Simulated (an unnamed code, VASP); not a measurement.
One calculation of Be3AgRh4, two programs

```xyz
8
Lattice="2.7536 0.0000 0.0000 -1.3768 2.3847 0.0000 0.0000 0.0000 15.1339" Properties=species:S:1:pos:R:3 pbc="T T T"
Be    1.3768    0.7949    7.5670
Be    0.0000    1.5898    4.1053
Be    0.0000    1.5898   11.0287
Ag    1.3768    0.7949    0.0000
Rh    0.0000    0.0000    2.4365
Rh    0.0000    0.0000    9.2861
Rh    0.0000    0.0000    5.8478
Rh    0.0000    0.0000   12.6974
```

Change from the starting cell: species swapped into the Mn4Te3Se type (P-6m2, No. 187).

Alike in both runs: functional PBE; k mesh 12 × 12 × 2; occupations gaussian, width 0.1 eV; no spin polarisation.

The unnamed code relaxed the structure, and its values are those at the end. VASP's run is a single point on that final structure, the one shown.

|  | VASP | unnamed code |
| --- | --- | --- |
| version | VASP 6.6.1 | unnamed code |
| potentials or method | VASP PAW PBE potentials, release 64 (Be, Ag, Rh_pv) | scalar-relativistic, plane waves, PAW |
| plane-wave cutoff (eV) | 520 | 420 |
| valence electrons in the cell | 77 | 93 |

VASP gave:

| Property | Result |
| --- | --- |
| gap on the k mesh at the Fermi level (eV) | none |
| pressure (GPa) | 0.1 |
| rms of the force components (eV/Å) | 0.007 |

Question: Which values does the unnamed code return?

Answer: gap on the k mesh at the Fermi level (eV): none; pressure (GPa): 0.0; rms of the force components (eV/Å): 0.001.

A gap of «none» marks a metal or a gap that the smearing closes. With one functional, cell and mesh, what is left measures potentials, basis and numerics. VASP's potentials hold 77 valence electrons a cell and the unnamed code's 93, so a difference there can come from the potentials and not from the codes.

Time and hardware:

- unnamed code: 74 s of wall time on 1 thread of an Intel Xeon Platinum 8488C (Sapphire Rapids), started by `dft run input.yaml --threads 1 --pin off --max-ram 2560MiB --backend cpu --events-out ev --progress --plain --runs-dir out`.

Each time is that of a single run on a shared host, so it is rough. The unnamed code's time covers its whole relaxation, of 4 steps. The unnamed code was a development build. These times show the scale of the cost.
